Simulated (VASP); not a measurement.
# Rh (P6_3/mmc) in VASP: a series of runs, part 2 of 2

VASP 6.6.1. The steps go on from the part before.

## 3. Single point, PBE

Contents of INCAR:

```
ALGO = Normal
EDIFF = 1E-6
ENCUT = 500
GGA = PE
GGA_COMPAT = False
ISIF = 2
ISMEAR = 0
LASPH = True
LCHARG = False
LREAL = False
LWAVE = False
NBANDS = 22
NELM = 120
PREC = Accurate
SIGMA = 0.15
```

Contents of KPOINTS:

```
k-points
0
Gamma
  30 30 16
```

Contents of POSCAR:

```
Rh
1.0
    2.7621196406      0.0000000000      0.0000000000
   -1.3810598203      2.3920657771      0.0000000000
    0.0000000000      0.0000000000      4.2671198402
Rh
2
Direct
    0.6666666667      0.3333333333      0.7500000000
    0.3333333333      0.6666666667      0.2500000000
```

Potentials or basis: VASP PAW PBE potentials, release 64 (Rh_pv).

The run is started by

```
$ cat potpaw_PBE.64/Rh_pv/POTCAR > POTCAR
$ mpirun -np 1 vasp_std > vasp.out
```

OUTCAR:

```text
EDIFF = 1E-6
   ENCUT = 500
   GGA = PE
   ISIF = 2
   ISMEAR = 0
   LASPH = True
   LREAL = False
   NELM = 120
   PREC = Accurate

 ion  position               nearest neighbor table
   1  0.667  0.333  0.750-   2 2.66   2 2.66   2 2.66   2 2.66   2 2.66   2 2.66
   2  0.333  0.667  0.250-   1 2.66   1 2.66   1 2.66   1 2.66   1 2.66   1 2.66

  LATTYP: Found a hexagonal cell.
 ALAT       =     2.7621196406
 C/A-ratio  =     1.5448714739

  Lattice vectors:

 A1 = (   2.7621196406,   0.0000000000,   0.0000000000)
 A2 = (  -1.3810598203,   2.3920657771,   0.0000000000)
 A3 = (   0.0000000000,   0.0000000000,   4.2671198402)

Analysis of symmetry for initial positions (statically):
=====================================================================
 Subroutine PRICEL returns:
 Original cell was already a primitive cell.

 Routine SETGRP: Setting up the symmetry group for a
 hexagonal supercell.

 Subroutine GETGRP returns: Found 24 space group operations
 (whereof 12 operations were pure point group operations)
 out of a pool of 24 trial point group operations.

The static configuration has the point symmetry D_3d.
 The point group associated with its full space group is D_6h.

Analysis of symmetry for dynamics (positions and initial velocities):
=====================================================================
 Subroutine PRICEL returns:
 Original cell was already a primitive cell.

 Routine SETGRP: Setting up the symmetry group for a
 hexagonal supercell.

 Subroutine GETGRP returns: Found 24 space group operations
 (whereof 12 operations were pure point group operations)
 out of a pool of 24 trial point group operations.

The dynamic configuration has the point symmetry D_3d.
 The point group associated with its full space group is D_6h.

 Subroutine INISYM returns: Found 24 space group operations
[... 105 lines left out ...]
   POTIM  = 0.5000    time-step for ionic-motion
   TEBEG  =    0.0;   TEEND  =   0.0 temperature during run
   PSTRESS=    0.0 pullay stress
   NELECT =      30.0000    total number of electrons
   NUPDOWN=      -1.0000    fix difference up-down
   EMIN   =  10.00;   EMAX   =-10.00  energy-range for DOS
   EFERMI =   0.00;   METHOD = LEGACY
   ISMEAR =     0;   SIGMA  =   0.15  broadening in eV -4-tet -1-fermi 0-gaus
   EFERMI_NEDOS =   21; number of points for ismear=-14 and -15
   IALGO  =     38    algorithm
   IMIX   =      4    mixing-type and parameters
     AMIX     =   0.40;   BMIX     =  1.00
     AMIX_MAG =   1.60;   BMIX_MAG =  1.00
  volume/ion in A,a.u.               =      14.10        95.13
  Fermi-wavevector in a.u.,A,eV,Ry     =   1.671341  3.158377 38.006258  2.793381
  Thomas-Fermi vector in A             =   2.756681
   LORBIT       =      0    0 simple, 1 ext, 2 COOP (PROOUT), +10 PAW based schemes
   GGA     = PE    functional components
   LHFCALC =     F    Hartree Fock is set to
   AEXX    =    0.0000 exact exchange contribution
   IVDW    =     0    specifies the selected vdW correction
   LEPSILON=     F    determine dielectric tensor
   LRPA    =     F    only Hartree local field effects (RPA)
 non-spin polarized calculation
 Gauss-broadening in eV      SIGMA  =   0.15
  energy-cutoff  :      500.00
  volume of cell :       28.19
 maximum number of plane-waves:       735
   NGX = 11   NGY = 11   NGZ = 15

 number of electron      30.0000000 magnetization

 Free energy of the ion-electron system (eV)
  ---------------------------------------------------
  ext. energy  EPLUGINS =         0.00000000
  ---------------------------------------------------
  free energy    TOTEN  =       -14.43331013 eV

  energy without entropy =      -14.39304160  energy(sigma->0) =      -14.41317586

 E-fermi :  11.5656     XC(G=0): -13.8662

 val. band max:       11.5653874537   @ k =   0.4333   0.0667   0.1875
 cond. band min:      11.5656963784   @ k =   0.3333   0.2667   0.3750
 fundamental gap:      0.0003089246
 Fermi energy:        11.5655516163

 k-point     1 :       0.0000    0.0000    0.0000
  band No.  band energies     occupation
      1     -35.6345      2.00000
      2     -34.9827      2.00000
      3     -34.9827      2.00000
      4     -34.8700      2.00000
      5     -34.8560      2.00000
      6     -34.8560      2.00000
[... 589 lines left out ...]
     21      26.7160      0.00000
     22      28.2983      0.00000

 [... further k-points ...]
[... 5 lines left out ...]
  --------------------------------------------------------------------------------------
  -------------------------------------------------------------------------------------
  Total       -0.4671829     -0.4671829      1.4085328      0.0000000      0.0000000      0.0000000
  in kB      -26.5489361    -26.5489361     80.0436883      0.0000000      0.0000000      0.0000000
  external PRESSURE =       8.9819387 kB  Pullay stress =       0.0000000 kB

 VOLUME and BASIS-vectors are now :
 -----------------------------------------------------------------------------
  energy-cutoff  :      500.00
  volume of cell :       28.19
      direct lattice vectors                 reciprocal lattice vectors
     2.762119641  0.000000000  0.000000000     0.362040798  0.209024352  0.000000000
    -1.381059820  2.392065777  0.000000000     0.000000000  0.418048705  0.000000000
     0.000000000  0.000000000  4.267119840     0.000000000  0.000000000  0.234350109

 POSITION                                       TOTAL-FORCE (eV/Angst)
 -----------------------------------------------------------------------------------
      1.38106      0.79736      3.20034        -0.000000      0.000000      0.000000
     -0.00000      1.59471      1.06678         0.000000      0.000000      0.000000
 -----------------------------------------------------------------------------------
    total drift:                               -0.000000      0.000000     -0.000000

  FREE ENERGIE OF THE ION-ELECTRON SYSTEM (eV)
  ---------------------------------------------------
  free  energy   TOTEN  =       -14.4333101271 eV

  energy  without entropy=      -14.3930415964  energy(sigma->0) =      -14.41317586
```

stdout:

```text
POSCAR found type information on POSCAR Rh
 POSCAR found :  1 types and       2 ions
 scaLAPACK will be used
 LDA part: xc-table for (Slater+PW92), standard interpolation
 POSCAR, INCAR and KPOINTS ok, starting setup
 FFT: planning ... GRIDC
 FFT: planning ... GRID_SOFT
 FFT: planning ... GRID
 WAVECAR not read
 entering main loop
```

It took 7.3 min on 1 thread of Oxide Virtual Turin-like, shared host; peak memory 0.41 GiB.

What came out:

| Item | Value |
| --- | --- |
| Free energy | -14.4333 eV |
| Pressure | 0.9 GPa |
| Band gap on the k mesh | zero (bands 15 and 16 overlap by 2.20 eV) |

Stress tensor (GPa, compression positive):
```
-2.65  0.00  0.00
 0.00 -2.65  0.00
 0.00  0.00  8.00
```

Caveat: the stress differs along the axes, from -3 to 8 GPa.

## 4. Single point, PBE

Contents of INCAR:

```
SYSTEM = Rh
PREC = Accurate
ENCUT = 500
EDIFF = 1E-6
ISMEAR = 0
SIGMA = 0.15
LREAL = .False.
LASPH = .True.
NELM = 120
ALGO = Normal
ISIF = 2
LWAVE = .False.
LCHARG = .True.
GGA = PE
LELF = .True.
LVHAR = .True.
NBANDS = 22
GGA_COMPAT = .False.
```

Contents of KPOINTS:

```
regular mesh
0
Gamma
  30 30 16
  0 0 0
```

Contents of POSCAR:

```
Rh
1.0
    2.9351901052      0.0000000000      0.0000000000
   -1.4675950526      2.5419491961      0.0000000000
    0.0000000000      0.0000000000      3.7787428866
Rh
2
Direct
    0.6666666667      0.3333333333      0.7500000000
    0.3333333333      0.6666666667      0.2500000000
```

The run is started by

```
$ cat potpaw_PBE.64/Rh_pv/POTCAR > POTCAR
$ mpirun -np 1 vasp_std > vasp.out
```

Wall time 9.2 min (1 thread of Oxide Virtual Turin-like, shared host); peak memory 0.42 GiB.

Results (log left out):

| Property | Result |
| --- | --- |
| Free energy | -13.8289 eV |
| Pressure | 13.2 GPa |
| Band gap on the k mesh | zero (bands 15 and 16 overlap by 1.20 eV) |

Stress tensor (GPa, compression positive):
```
-0.39  0.00  0.00
 0.00 -0.39  0.00
 0.00  0.00 40.42
```

Levels at points of the mesh, in eV from the Fermi level:
```csv
k point,band 13,band 14,band 15,band 16,band 17,band 18
"(0.00, 0.00, 0.00)",-2.12,-2.12,-1.22,0.27,0.27,3.66
"(0.50, 0.00, 0.00)",-0.97,-0.67,0.21,1.42,2.21,4.03
"(0.00, 0.00, 0.50)",-1.89,-1.89,0.12,0.12,0.12,0.12
"(0.50, 0.00, 0.50)",-0.49,-0.49,0.00,0.00,2.42,2.42
```

Caveat: the stress differs along the axes, from -0 to 40 GPa.

## 5. The runs side by side

| cell | gap on the mesh (eV) | pressure (GPa) |
| --- | --- | --- |
| a = 2.640, b = 2.640, c = 4.672 Å, angles 90.0, 90.0, 120.0°, 2 atoms | none | 2.4 |
| a = 2.762, b = 2.762, c = 4.267 Å, angles 90.0, 90.0, 120.0°, 2 atoms | none | 0.9 |
| a = 2.935, b = 2.935, c = 3.779 Å, angles 90.0, 90.0, 120.0°, 2 atoms | none | 13.2 |

Alike in all rows: task single point; level PBE; potentials or basis VASP PAW PBE potentials, release 64 (Rh_pv); no spin polarisation; k mesh 30 × 30 × 16; cutoff (eV) 500; smearing gaussian 0.15 eV.

Caveats: the stress differs along the axes, from -14 to 11 GPa (at least some runs); the stress differs along the axes, from -3 to 8 GPa (at least some runs); the stress differs along the axes, from -0 to 40 GPa (at least some runs).

Absolute energies hang on the potentials; compare differences alone.
